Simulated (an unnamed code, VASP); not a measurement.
# ZrS in VASP and in the unnamed code

INCAR

```
ALGO = Normal
EDIFF = 1E-6
ENCUT = 520
GGA = PS
ISIF = 2
ISMEAR = 0
LASPH = True
LCHARG = False
LREAL = False
LWAVE = False
NBANDS = 16
NELM = 60
PREC = Accurate
SIGMA = 0.15
```

The input KPOINTS:

```
k-points
0
Gamma
  16 16 16
```

File POSCAR:

```
ZrS
1.0
   -0.3045069643      2.4404476418      2.4404476418
    2.4404476418     -0.3045069643      2.4404476418
    2.4404476418      2.4404476418     -0.3045069643
Zr S
1 1
Direct
    0.0000000000      0.0000000000      0.0000000000
    0.5000000000      0.5000000000      0.5000000000
```

Input for the unnamed code:

```yaml
crystal:
  lattice:
    - [-0.3045069643, 2.4404476418, 2.4404476418]
    - [2.4404476418, -0.3045069643, 2.4404476418]
    - [2.4404476418, 2.4404476418, -0.3045069643]
  atoms:
    - { symbol: Zr, position: [0.0, 0.0, 0.0] }
    - { symbol: S, position: [0.5, 0.5, 0.5] }
basis:
  ecutwfc: 420
kpoints:
  mp_grid: { grid: [16, 16, 16] }
hamiltonian:
  xc: pbesol
  pseudopotentials: { kind: paw, paw: { folder: soft_1 } }
scf:
  occupations: { method: gaussian, width: 0.15 }
output:
  forces: true
  stress: true
  eigenvalues: true
```

Alike in both runs: task single point; functional PBEsol; k mesh 16 × 16 × 16; occupations gaussian, width 0.15 eV; no spin polarisation.

|  | VASP | unnamed code |
| --- | --- | --- |
| version | VASP 6.6.1 | unnamed code |
| potentials or method | VASP PAW PBE potentials, release 64 (Zr_sv, S) | scalar-relativistic, plane waves, PAW |
| plane-wave cutoff (eV) | 520 | 420 |
| valence electrons in the cell | 18 | 18 |

The unnamed code gave:

```
gap on the k mesh at the Fermi level (eV)                     : none
pressure (GPa)                                                : 0.0
traceless stress, the component that is largest in VASP (GPa) : 3.14
```

Question: Which values does VASP return?

Answer: gap on the k mesh at the Fermi level (eV): none; pressure (GPa): 0.2; traceless stress, the component that is largest in VASP (GPa): 3.10.

VASP's potentials were made for PBE, not for PBEsol, and the unnamed code warns of the same on its side. A gap of «none» marks a metal or a gap that the smearing closes. With one functional, cell and mesh, what is left measures potentials, basis and numerics.

Time and hardware:

- unnamed code: 28 s of wall time on 1 thread of an Arm Neoverse N1, started by `dft run input.yaml --threads 1 --pin off --max-ram 2048MiB --backend cpu --events-out ev --progress --plain --runs-dir out`.

Each time is that of a single run on a shared host, so it is rough. A time includes anything else that the run computed. The unnamed code was a development build. These times show the scale of the cost.
